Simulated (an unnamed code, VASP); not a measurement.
BAs in VASP and in the unnamed code

```
B As
1.0
     4.16990    0.00000    0.00000
    -2.08495    3.61124    0.00000
     0.00000    0.00000    4.47455
B As
2 2
Direct
  0.33333 0.66667 0.50000
  0.66667 0.33333 0.50000
  0.33333 0.66667 0.00000
  0.66667 0.33333 0.00000
```

Alike in both runs: functional PBE; k mesh 12 × 12 × 10; occupations gaussian, width 0.1 eV; no spin polarisation.

The unnamed code relaxed the structure, and its values are those at the end. VASP's run is a single point on that final structure, the one shown.

|  | VASP | unnamed code |
| --- | --- | --- |
| version | VASP 6.6.1 | unnamed code |
| potentials or method | VASP PAW PBE potentials, release 64 (B, As) | scalar-relativistic, plane waves, PAW |
| plane-wave cutoff (eV) | 520 | 420 |
| valence electrons in the cell | 16 | 36 |

```tsv
	VASP	unnamed code	unnamed code less VASP
gap on the k mesh at the Fermi level (eV)	none	none	-
pressure (GPa)	0.4	0.0	-0.37
```

A gap of «none» marks a metal or a gap that the smearing closes. VASP's potentials hold 16 valence electrons a cell and the unnamed code's 36, so a difference there can come from the potentials and not from the codes.

Cost of the runs:

|  | VASP | unnamed code |
| --- | --- | --- |
| wall time | not given | 107 s |
| run on | 1 core | 1 thread |
| processor | Intel Xeon 6975P-C (Granite Rapids) | Intel Xeon at 2.5 GHz (Skylake/Cascade Lake) |
| launch command | `mpirun -np 1 vasp_std > vasp.out` | `dft run input.yaml --threads 1 --pin off --max-ram 2560MiB --backend cpu --events-out ev --progress --plain --runs-dir out` |

Each time is that of a single run on a host shared with other jobs, which can slow it. The unnamed code's time covers its whole relaxation, of 4 steps. The unnamed code was a development build.
